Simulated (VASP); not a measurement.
Cs, 1 atom in the cell. It takes space group I4/mmm (No. 139, tetragonal). The conventional cell has a = 5.500 Å, b = 5.500 Å, c = 8.194 Å, α = 90.00°, β = 90.00°, γ = 90.00°. 

- Program: VASP 6.6.1
- Task: relaxation of cell and atoms
- Functional: PBEsol
- Potentials or basis: VASP PAW PBE potentials, release 64 (Cs_sv)
- Cutoff: 600 eV
- k mesh: 7 × 7 × 7
- Occupations: fermi-dirac, width 0.05 eV
- Spin: no spin polarisation
- Dipole correction: no
- Further INCAR settings: ALGO = Normal; EDIFF = 1e-06; IBRION = 2; EDIFFG = -0.01; NSW = 60; ISIF = 3

Potentials or basis: VASP PAW PBE potentials, release 64 (Cs_sv).

Launch:

```bash
$ cat potpaw_PBE.64/Cs_sv/POTCAR > POTCAR
$ mpirun -np 1 vasp_std > vasp.out
```

Hardware: 1 thread of Intel(R) Xeon(R) Platinum 8259CL CPU @ 2.50GHz (Skylake/Cascade Lake), on a shared host.

**Question.** Estimate the wall time of this run.

**Answer.** It took 6.5 min on 1 thread of Intel(R) Xeon(R) Platinum 8259CL CPU @ 2.50GHz (Skylake/Cascade Lake) (shared host), peak memory 0.36 GiB. Counts: scf iterations 112, k points 40, ion steps 17.
